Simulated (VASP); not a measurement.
# Ni (Fm-3m) in VASP: further runs

Runs on Ni. Level: r2SCAN. Tasks: single point.

Program: VASP 6.6.1. These are calculated values, not measurements. Logs are shortened: lines on timing, memory, paths and dates and some standing lists are left out, and cuts for length are marked.

### 1 The cell of the first run

Symmetry: Fm-3m, No. 225, cubic system. Conventional cell: a = 3.417 Å, b = 3.417 Å, c = 3.417 Å, α = 90.00°, β = 90.00°, γ = 90.00°. Within 3.2 Å of Ni (site symmetry m-3m) lie 12 Ni at 2.42 Å.

### 2 Single point, r2SCAN

Contents of POSCAR:

```
Ni
1.0
    0.0000000000      1.7083432753      1.7083432753
    1.7083432753      0.0000000000      1.7083432753
    1.7083432753      1.7083432753      0.0000000000
Ni
1
Direct
    0.0000000000      0.0000000000      0.0000000000
```

Contents of INCAR.step1:

```
  ALGO = Normal
  EDIFF = 1E-4
  ENCUT = 520
  GGA = PE
  ISMEAR = -1
  LASPH = True
  LCHARG = False
  LREAL = False
  LWAVE = True
  NBANDS = 11
  NELM = 60
  PREC = Accurate
  SIGMA = 0.1
```

Contents of INCAR.step2:

```
  ALGO = Normal
  EDIFF = 1E-7
  ENCUT = 520
  ISIF = 2
  ISMEAR = -1
  ISTART = 1
  LASPH = True
  LCHARG = False
  LMIXTAU = True
  LREAL = False
  LWAVE = False
  METAGGA = R2SCAN
  NBANDS = 11
  NELM = 60
  PREC = Accurate
  SIGMA = 0.1
```

Contents of KPOINTS:

```
k-points
0
Gamma
  16 16 16
```

Potentials or basis: VASP PAW PBE potentials, release 64 (Ni).

On the command line:

```console
> cat potpaw_PBE.64/Ni/POTCAR > POTCAR
> cp INCAR.step1 INCAR
> mpirun -np 1 vasp_std > vasp.out
> cp INCAR.step2 INCAR
> mpirun -np 1 vasp_std > vasp.out
```

OUTCAR:

```text
EDIFF = 1E-7
   ENCUT = 520
   ISIF = 2
   ISMEAR = -1
   ISTART = 1
   LASPH = True
   LREAL = False
   METAGGA = R2SCAN
   NELM = 60
   PREC = Accurate

 ion  position               nearest neighbor table
   1  0.000  0.000  0.000-

  LATTYP: Found a face centered cubic cell.
 ALAT       =     3.4166865506

  Lattice vectors:

 A1 = (   0.0000000000,   1.7083432753,   1.7083432753)
 A2 = (   1.7083432753,   0.0000000000,   1.7083432753)
 A3 = (   1.7083432753,   1.7083432753,   0.0000000000)

Analysis of symmetry for initial positions (statically):
=====================================================================
 Subroutine PRICEL returns:
 Original cell was already a primitive cell.

 Routine SETGRP: Setting up the symmetry group for a
 face centered cubic supercell.

 Subroutine GETGRP returns: Found 48 space group operations
 (whereof 48 operations were pure point group operations)
 out of a pool of 48 trial point group operations.

The static configuration has the point symmetry O_h .

Analysis of symmetry for dynamics (positions and initial velocities):
=====================================================================
 Subroutine PRICEL returns:
 Original cell was already a primitive cell.

 Routine SETGRP: Setting up the symmetry group for a
 face centered cubic supercell.

 Subroutine GETGRP returns: Found 48 space group operations
 (whereof 48 operations were pure point group operations)
 out of a pool of 48 trial point group operations.

The dynamic configuration has the point symmetry O_h .

 Subroutine INISYM returns: Found 48 space group operations
 (whereof 48 operations are pure point group operations),
 and found     1 'primitive' translations

----------------------------------------------------------------------------------------

                                     Primitive cell

  volume of cell :       9.9714

  direct lattice vectors                    reciprocal lattice vectors
     0.000000000  1.708343275  1.708343275    -0.292681224  0.292681224  0.292681224
     1.708343275  0.000000000  1.708343275     0.292681224 -0.292681224  0.292681224
     1.708343275  1.708343275  0.000000000     0.292681224  0.292681224 -0.292681224

  length of vectors
     2.415962229  2.415962229  2.415962229     0.506938750  0.506938750  0.506938750

  position of ions in fractional coordinates (direct lattice)
     0.000000000  0.000000000  0.000000000

  ion indices of the primitive-cell ions
   primitive index   ion index
                 1           1

----------------------------------------------------------------------------------------

 KPOINTS: k-points

Automatic generation of k-mesh.
 Grid dimensions read from file:
 generate k-points for:   16   16   16

 Generating k-lattice:

  Cartesian coordinates                     Fractional coordinates (reciprocal lattice)
    -0.018292576  0.018292576  0.018292576     0.062500000  0.000000000  0.000000000
     0.018292576 -0.018292576  0.018292576     0.000000000  0.062500000  0.000000000
     0.018292576  0.018292576 -0.018292576     0.000000000  0.000000000  0.062500000

  Length of vectors
     0.031683672  0.031683672  0.031683672

  Shift w.r.t. Gamma in fractional coordinates (k-lattice)
     0.000000000  0.000000000  0.000000000

 Subroutine IBZKPT returns following result:
 ===========================================

 Found    145 irreducible k-points:

 Following reciprocal coordinates:
            Coordinates               Weight
  0.000000  0.000000  0.000000      1.000000
  0.062500  0.000000  0.000000      8.000000
  0.125000  0.000000  0.000000      8.000000
  0.187500  0.000000  0.000000      8.000000
  0.250000  0.000000  0.000000      8.000000
  0.312500  0.000000  0.000000      8.000000
[... 16 lines left out ...]
 -0.125000  0.062500  0.000000     24.000000
 -0.062500  0.062500  0.000000     12.000000
 [... further k-points ...]
   k-points           NKPTS =    145   k-points in BZ     NKDIM =    145   number of bands    NBANDS=     11
   number of dos      NEDOS =    301   number of ions     NIONS =      1
   total plane-waves  NPLWV =   5832
   dimension x,y,z NGX =    18 NGY =   18 NGZ =   18
   dimension x,y,z NGXF=    36 NGYF=   36 NGZF=   36
   ions per type =               1
   NGX,Y,Z   is equivalent  to a cutoff of  12.39, 12.39, 12.39 a.u.
   NGXF,Y,Z  is equivalent  to a cutoff of  24.77, 24.77, 24.77 a.u.
 SYSTEM =  unknown system
   PREC   = accura    normal or accurate (medium, high low for compatibility)
   ISTART =      1    job   : 0-new  1-cont  2-samecut
   ICHARG =      0    charge: 1-file 2-atom 10-const
   ISPIN  =      1    spin polarized calculation?
   LNONCOLLINEAR =      F non collinear calculations
   LSORBIT =      F    spin-orbit coupling
   LASPH  =      T    aspherical Exc in radial PAW
   ENCUT  =  520.0 eV  38.22 Ry    6.18 a.u.   4.49  4.49  4.49*2*pi/ulx,y,z
   NELM   =     60;   NELMIN=  2; NELMDL=  0     # of ELM steps
[... 56 lines left out ...]
  band No.  band energies     occupation
      1       0.4574      2.00000
      2       8.1292      2.00000
      3       8.1293      2.00000
      4       8.1293      2.00000
      5       9.3282      1.99985
      6       9.3282      1.99985
      7      35.7910      0.00000
      8      40.8135      0.00000
      9      40.8135      0.00000
     10      40.8136      0.00000
     11      43.8964      0.00000

 k-point     2 :       0.0625    0.0000    0.0000
  band No.  band energies     occupation
      1       0.6270      2.00000
      2       8.0786      2.00000
      3       8.1695      2.00000
      4       8.1696      2.00000
      5       9.3106      1.99987
      6       9.3106      1.99987
      7      35.3537      0.00000
      8      38.7690      0.00000
      9      40.4366      0.00000
     10      40.4366      0.00000
     11      44.4445      0.00000

 k-point     3 :       0.1250    0.0000    0.0000
  band No.  band energies     occupation
      1       1.1259      2.00000
      2       7.9442      2.00000
      3       8.2681      2.00000
      4       8.2681      2.00000
      5       9.2798      1.99991
      6       9.2798      1.99991
      7      33.1694      0.00000
      8      37.2421      0.00000
      9      39.7433      0.00000
     10      39.7433      0.00000
     11      45.0372      0.00000

 k-point     4 :       0.1875    0.0000    0.0000
  band No.  band energies     occupation
      1       1.9195      2.00000
      2       7.7786      2.00000
      3       8.3520      2.00000
      4       8.3520      2.00000
      5       9.3061      1.99988
      6       9.3061      1.99988
      7      29.8619      0.00000
      8      36.6568      0.00000
      9      39.1033      0.00000
     10      39.1033      0.00000
     11      45.1339      0.00000

 k-point     5 :       0.2500    0.0000    0.0000
  band No.  band energies     occupation
      1       2.9286      2.00000
      2       7.6760      2.00000
      3       8.3394      2.00000
      4       8.3394      2.00000
      5       9.4626      1.99943
      6       9.4626      1.99943
      7      26.4899      0.00000
      8      36.0518      0.00000
      9      38.6071      0.00000
     10      38.6072      0.00000
     11      44.4502      0.00000
[... 211 lines left out ...]
 k-point    21 :      -0.2500    0.0625    0.0000
  band No.  band energies     occupation
      1       3.4156      2.00000
      2       7.6046      2.00000
      3       8.2861      2.00000
      4       8.3747      2.00000
      5       9.3521      1.99981
      6       9.8022      1.98298
      7      25.5072      0.00000
      8      33.9475      0.00000
      9      37.9755      0.00000
     10      40.9020      0.00000
     11      42.2252      0.00000

 k-point    22 :      -0.1875    0.0625    0.0000
  band No.  band energies     occupation
      1       2.3753      2.00000
      2       7.6684      2.00000
      3       8.3599      2.00000
      4       8.4257      2.00000
      5       9.1548      1.99997
      6       9.5448      1.99869
      7      28.8341      0.00000
      8      34.4575      0.00000
      9      38.7636      0.00000
     10      41.1946      0.00000
     11      43.1817      0.00000

 k-point    23 :      -0.1250    0.0625    0.0000
  band No.  band energies     occupation
      1       1.5044      2.00000
      2       7.8302      2.00000
      3       8.3376      2.00000
      4       8.3463      2.00000
      5       9.1414      1.99998
      6       9.4005      1.99969
      7      32.1854      0.00000
      8      35.1994      0.00000
      9      39.1775      0.00000
     10      41.5040      0.00000
     11      43.3631      0.00000

 k-point    24 :      -0.0625    0.0625    0.0000
  band No.  band energies     occupation
      1       0.9064      2.00000
      2       7.9876      2.00000
      3       8.2283      2.00000
      4       8.2466      2.00000
      5       9.2268      1.99995
      6       9.3470      1.99982
      7      34.5922      0.00000
      8      36.8834      0.00000
      9      39.3116      0.00000
     10      41.4132      0.00000
     11      44.0492      0.00000

 [... further k-points ...]

------------------------ aborting loop because EDIFF is reached ----------------------------------------

  FORCE on cell =-STRESS in cart. coord.  units (eV):
  Direction    XX          YY          ZZ          XY          YZ          ZX
  --------------------------------------------------------------------------------------
  -------------------------------------------------------------------------------------
  Total        0.7257431      0.7257431      0.7257431     -0.0000000     -0.0000000     -0.0000000
  in kB      116.6106088    116.6106088    116.6106088     -0.0000000     -0.0000000     -0.0000000
  external PRESSURE =     116.6106088 kB  Pullay stress =       0.0000000 kB

 VOLUME and BASIS-vectors are now :
 -----------------------------------------------------------------------------
  energy-cutoff  :      520.00
  volume of cell :        9.97
      direct lattice vectors                 reciprocal lattice vectors
     0.000000000  1.708343275  1.708343275    -0.292681224  0.292681224  0.292681224
     1.708343275  0.000000000  1.708343275     0.292681224 -0.292681224  0.292681224
     1.708343275  1.708343275  0.000000000     0.292681224  0.292681224 -0.292681224

 POSITION                                       TOTAL-FORCE (eV/Angst)
 -----------------------------------------------------------------------------------
      0.00000      0.00000      0.00000         0.000000     -0.000000      0.000000
 -----------------------------------------------------------------------------------
    total drift:                                0.000000     -0.000000      0.000000

  FREE ENERGIE OF THE ION-ELECTRON SYSTEM (eV)
  ---------------------------------------------------
  free  energy   TOTEN  =       -11.8558173091 eV

  energy  without entropy=      -11.7741669174  energy(sigma->0) =      -11.81499211
```

It took 58 s on 1 thread of AMD EPYC 7R13 (Zen 3), shared host; peak memory 0.1 GiB.

Results:

* Free energy: -11.8558 eV
* Pressure: 11.7 GPa
* Band gap on the k mesh: zero (bands 5 and 6 overlap by 1.20 eV)

Levels at points of the mesh, in eV from the Fermi level:
```
           k point  band 2  band 3  band 4  band 5  band 6  band 7  band 8  band 9
(0.00, 0.00, 0.00)   -2.15   -2.15   -2.15   -0.95   -0.95   25.51   30.54   30.54
(0.50, 0.00, 0.00)   -2.25   -2.25   -0.33   -0.05   -0.05    7.00   23.96   27.71
(0.50, 0.50, 0.00)   -4.32   -0.12    0.20    0.20    2.78   10.69   16.64   16.64
```

Caveat: the cell stands under pressure; the PAW data sets were made with another functional, which shifts forces and pressure a little; the run has no spin polarisation.

### 3 Single point, r2SCAN

POSCAR is that of step 2.

Contents of INCAR.step1:

```
SYSTEM = Ni
PREC = Accurate ; ENCUT = 520
ISMEAR = -1 ; SIGMA = 0.1
LREAL = .FALSE. ; LASPH = .TRUE.
NELM = 80 ; NBANDS = 11
GGA = PE ; ALGO = Normal
EDIFF = 1E-4 ; LWAVE = .TRUE.
LCHARG = .FALSE.
```

Contents of INCAR.step2:

```
SYSTEM = Ni
PREC = Accurate ; ENCUT = 520
EDIFF = 1E-7 ; ISMEAR = -1
SIGMA = 0.1 ; LREAL = .FALSE.
LASPH = .TRUE. ; NELM = 80
ALGO = Normal ; ISIF = 2
LWAVE = .FALSE. ; LCHARG = .TRUE.
METAGGA = R2SCAN ; LMIXTAU = .TRUE.
LELF = .TRUE. ; LVHAR = .TRUE.
NBANDS = 11 ; ISTART = 1
```

Contents of KPOINTS:

```
Automatic mesh
0
G
  16 16 16
  0 0 0
```

Potentials or basis: VASP PAW PBE potentials, release 64 (Ni).

On the command line:

```console
> cat potpaw_PBE.64/Ni/POTCAR > POTCAR
> cp INCAR.step1 INCAR
> mpirun -np 1 vasp_std > vasp.out
> cp INCAR.step2 INCAR
> mpirun -np 1 vasp_std > vasp.out
```

Wall time 60 s (1 thread of AMD EPYC 7R13 (Zen 3), shared host); peak memory 0.1 GiB.

It converged, with:

```
Free energy            : -11.8558 eV
Pressure               : 11.7 GPa
Band gap on the k mesh : zero (bands 5 and 6 overlap by 1.20 eV)
```

Levels at points of the mesh, in eV from the Fermi level:
```
           k point  band 3  band 4  band 5  band 6  band 7  band 8
(0.00, 0.00, 0.00)   -2.15   -2.15   -0.95   -0.95   25.51   30.54
(0.50, 0.00, 0.00)   -2.25   -0.33   -0.05   -0.05    7.00   23.96
(0.50, 0.50, 0.00)   -0.12    0.20    0.20    2.78   10.69   16.64
```

Caveat: the cell stands under pressure; the PAW data sets were made with another functional, which shifts forces and pressure a little; the run has no spin polarisation.

### 4 Single point, r2SCAN

This run uses another cell than the first one, of 10.30 Å³/atom.

Contents of POSCAR:

```
Ni
1.0
    0.0000000000      1.7267139664      1.7267139664
    1.7267139664      0.0000000000      1.7267139664
    1.7267139664      1.7267139664      0.0000000000
Ni
1
Direct
    0.0000000000      0.0000000000      0.0000000000
```

INCAR.step1 is that of step 3.

Contents of INCAR.step2:

```
SYSTEM = Ni
PREC = Accurate ; ENCUT = 520
EDIFF = 1E-6 ; ISMEAR = -1
SIGMA = 0.1 ; LREAL = .FALSE.
LASPH = .TRUE. ; NELM = 80
ALGO = Normal ; ISIF = 2
LWAVE = .FALSE. ; LCHARG = .FALSE.
METAGGA = R2SCAN ; LMIXTAU = .TRUE.
NBANDS = 11 ; ISTART = 1
```

KPOINTS is that of step 3.

On the command line:

```console
> cat potpaw_PBE.64/Ni/POTCAR > POTCAR
> cp INCAR.step1 INCAR
> mpirun -np 1 vasp_std > vasp.out
> cp INCAR.step2 INCAR
> mpirun -np 1 vasp_std > vasp.out
```

Wall time 50 s (1 thread of AMD EPYC 7R13 (Zen 3), shared host); peak memory 0.1 GiB.

It converged, with:

```
Free energy            : -11.8708 eV
Pressure               : 3.4 GPa
Band gap on the k mesh : zero (bands 5 and 6 overlap by 1.15 eV)
```

Levels at points of the mesh, in eV from the Fermi level:
| k point | band 2 | band 3 | band 4 | band 5 | band 6 | band 7 | band 8 | band 9 |
| --- | --- | --- | --- | --- | --- | --- | --- | --- |
| (0.00, 0.00, 0.00) | -2.05 | -2.05 | -2.05 | -0.91 | -0.91 | 25.23 | 29.99 | 29.99 |
| (0.50, 0.00, 0.00) | -2.15 | -2.15 | -0.27 | -0.05 | -0.05 | 6.75 | 23.70 | 27.11 |
| (0.50, 0.50, 0.00) | -4.12 | -0.12 | 0.19 | 0.19 | 2.76 | 10.39 | 16.32 | 16.32 |

Caveat: the cell stands under pressure; the PAW data sets were made with another functional, which shifts forces and pressure a little; the run has no spin polarisation. Spin polarisation is off, so any magnetic state and its effect on volume and gap are missing.

### 5 Single point, r2SCAN

This run uses another cell than the first one, of 10.62 Å³/atom.

Contents of POSCAR:

```
Ni
1.0
    0.0000000000      1.7447018648      1.7447018648
    1.7447018648      0.0000000000      1.7447018648
    1.7447018648      1.7447018648      0.0000000000
Ni
1
Direct
    0.0000000000      0.0000000000      0.0000000000
```

Contents of INCAR.step1:

```
SYSTEM = Ni
PREC = Accurate
ENCUT = 520
ISMEAR = -1
SIGMA = 0.1
LREAL = .False.
LASPH = .True.
NELM = 80
NBANDS = 11
GGA = PE
ALGO = Normal
EDIFF = 1E-4
LWAVE = .True.
LCHARG = .False.
```

Contents of INCAR.step2:

```
SYSTEM = Ni
PREC = Accurate
ENCUT = 520
EDIFF = 1E-6
ISMEAR = -1
SIGMA = 0.1
LREAL = .False.
LASPH = .True.
NELM = 80
ALGO = Normal
ISIF = 2
LWAVE = .False.
LCHARG = .False.
METAGGA = R2SCAN
LMIXTAU = .True.
NBANDS = 11
ISTART = 1
```

Contents of KPOINTS:

```
regular mesh
0
Gamma
  16 16 16
  0 0 0
```

On the command line:

```console
> cat potpaw_PBE.64/Ni/POTCAR > POTCAR
> cp INCAR.step1 INCAR
> mpirun -np 1 vasp_std > vasp.out
> cp INCAR.step2 INCAR
> mpirun -np 1 vasp_std > vasp.out
```

Wall time 50 s (1 thread of AMD EPYC 7R13 (Zen 3), shared host); peak memory 0.1 GiB.

Results (log left out):

```
Free energy            : -11.8703 eV
Pressure               : -3.6 GPa
Band gap on the k mesh : zero (bands 5 and 6 overlap by 1.10 eV)
```

Levels at points of the mesh, in eV from the Fermi level:
| k point | band 3 | band 4 | band 5 | band 6 | band 7 | band 8 |
| --- | --- | --- | --- | --- | --- | --- |
| (0.00, 0.00, 0.00) | -1.96 | -1.96 | -0.87 | -0.87 | 24.96 | 29.47 |
| (0.50, 0.00, 0.00) | -2.05 | -0.21 | -0.05 | -0.05 | 6.52 | 23.44 |
| (0.50, 0.50, 0.00) | -0.12 | 0.18 | 0.18 | 2.74 | 10.10 | 16.01 |

Caveat: the cell stands under tension; the PAW data sets were made with another functional, which shifts forces and pressure a little; the run has no spin polarisation. Spin polarisation is off, so any magnetic state and its effect on volume and gap are missing.

### 6 Single point, r2SCAN

This run uses another cell than the first one, of 10.62 Å³/atom.

POSCAR is that of step 5.

Contents of INCAR.step1:

```
  PREC = Accurate
  ENCUT = 520
  ISMEAR = -1
  SIGMA = 0.1
  LREAL = False
  LASPH = True
  NELM = 80
  NBANDS = 11
  GGA = PE
  ALGO = Normal
  EDIFF = 1E-4
  LWAVE = True
  LCHARG = False
```

Contents of INCAR.step2:

```
  PREC = Accurate
  ENCUT = 520
  EDIFF = 1E-7
  ISMEAR = -1
  SIGMA = 0.1
  LREAL = False
  LASPH = True
  NELM = 80
  ALGO = Normal
  ISIF = 2
  LWAVE = False
  LCHARG = False
  METAGGA = R2SCAN
  LMIXTAU = True
  NBANDS = 11
  ISTART = 1
```

Contents of KPOINTS:

```
regular mesh
0
Gamma
  16 16 16
```

Potentials or basis: VASP PAW PBE potentials, release 64 (Ni).

On the command line:

```console
> cat potpaw_PBE.64/Ni/POTCAR > POTCAR
> cp INCAR.step1 INCAR
> mpirun -np 1 vasp_std > vasp.out
> cp INCAR.step2 INCAR
> mpirun -np 1 vasp_std > vasp.out
```

Wall time 60 s (1 thread of AMD EPYC 7R13 (Zen 3), shared host); peak memory 0.1 GiB.

The run converged. Its results:

```yaml
Free_energy: -11.8703 eV
Pressure: -3.6 GPa
Band_gap_on_the_k_mesh: zero (bands 5 and 6 overlap by 1.10 eV)
```

Levels at points of the mesh, in eV from the Fermi level:
| k point | band 1 | band 2 | band 3 | band 4 | band 5 | band 6 | band 7 | band 8 | band 9 | band 10 |
| --- | --- | --- | --- | --- | --- | --- | --- | --- | --- | --- |
| (0.00, 0.00, 0.00) | -9.34 | -1.96 | -1.96 | -1.96 | -0.87 | -0.87 | 24.96 | 29.47 | 29.47 | 29.47 |
| (0.50, 0.00, 0.00) | -4.69 | -2.05 | -2.05 | -0.21 | -0.05 | -0.05 | 6.52 | 23.44 | 26.54 | 26.54 |
| (0.50, 0.50, 0.00) | -4.61 | -3.94 | -0.12 | 0.18 | 0.18 | 2.74 | 10.10 | 16.01 | 16.01 | 20.85 |

Caveat: the cell stands under tension; the PAW data sets were made with another functional, which shifts forces and pressure a little; the run has no spin polarisation.

### 7 The runs side by side

```tsv
cell	gap on the mesh (eV)	pressure (GPa)
a = 2.416 Å, angles 60.0°, 1 atom	none	11.7
a = 2.442 Å, angles 60.0°, 1 atom	none	3.4
a = 2.467 Å, angles 60.0°, 1 atom	none	-3.6
```

Alike in all rows: task single point; level r2SCAN; potentials or basis VASP PAW PBE potentials, release 64 (Ni); no spin polarisation; k mesh 16 × 16 × 16; cutoff (eV) 520; smearing fermi-dirac 0.1 eV.

Caveats: the PAW data sets were made with another functional, which shifts forces and pressure a little; the run has no spin polarisation; the cell stands under pressure (at least some runs); the cell stands under tension (at least some runs).

Total energies depend on the potentials used, so only differences within one code and one set of settings carry meaning.
